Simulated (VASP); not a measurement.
AlAs, 4 atoms in the cell. The cell holds a slab with vacuum, 4 atoms: a = 4.038 Å, b = 4.038 Å, c = 18.417 Å, α = 90.00°, β = 90.00°, γ = 120.00°.  This cell differs from its parent crystal: layers slid over each other.

* Program: VASP 6.6.1
* Task: single point
* Functional: PBE
* Dispersion: D3(BJ)
* Potentials or basis: VASP PAW PBE potentials, release 64 (Al, As)
* Cutoff: 400 eV
* k mesh: 9 × 9 × 1
* Occupations: gaussian, width 0.05 eV
* Spin: no spin polarisation
* Dipole correction: yes
* Further INCAR settings: ALGO = Normal; EDIFF = 1e-06; NBANDS = 16; NELMDL = -8

Potentials or basis: VASP PAW PBE potentials, release 64 (Al, As).

Run with:

```sh
$ cat potpaw_PBE.64/Al/POTCAR potpaw_PBE.64/As/POTCAR > POTCAR
$ mpirun -np 1 vasp_std > vasp.out
```

Hardware: 1 thread of Intel(R) Xeon(R) 6975P-C (Granite Rapids), with other jobs on the host.

Question: Estimate the wall time of this run.

Answer: Wall time 57 s on 1 thread of Intel(R) Xeon(R) 6975P-C (Granite Rapids) (shared host), peak memory 0.31 GiB. Counts: scf iterations 25, k points 25.
